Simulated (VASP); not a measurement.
Here is a VASP 6.6.1 calculation.

File INCAR:

```
PREC = Accurate
ENCUT = 520
EDIFF = 1E-6
ISMEAR = 0
SIGMA = 0.1
LREAL = F
LASPH = T
NELM = 60
ALGO = Normal
ISIF = 2
LWAVE = F
LCHARG = T
GGA = PE
LELF = T
LVHAR = T
NBANDS = 26
```

File KPOINTS:

```
regular mesh
0
Gamma
  10 10 8
```

Contents of POSCAR:

```
CoSi2
1.0
    2.6397399745      2.6397399745      0.0000000000
   -2.6812833212      2.6812833212      0.0000000000
    0.0000000000      0.0000000000      5.4115618799
Co Si
2 4
Direct
    0.0000000000      0.0000000000      0.0000000000
    0.5000000000      0.5000000000      0.5000000000
    0.0000000000      0.5000000000      0.7523976079
    0.5000000000      0.0000000000      0.7476023921
    0.5000000000      0.0000000000      0.2523976079
    0.0000000000      0.5000000000      0.2476023921
```

Potentials or basis: VASP PAW PBE potentials, release 64 (Co, Si).

Run with:

```sh
$ cat potpaw_PBE.64/Co/POTCAR potpaw_PBE.64/Si/POTCAR > POTCAR
$ mpirun -np 1 vasp_std > vasp.out
```

(1) Predict the band gap on the k mesh.

(2) Predict the pressure.

## Answers

(1) zero (bands 17 and 18 overlap by 3.14 eV).

(2) 0.8 GPa.

Caveat: the cell differs from its parent crystal (uniaxial strain along a: -1.5 %, then relaxed in part); the run has no spin polarisation.

The PBE single point behind this (6 atoms in its input) took 5.8 min of wall time on one MPI rank of Intel Xeon 8259CL. The host was shared, so the time is rough.
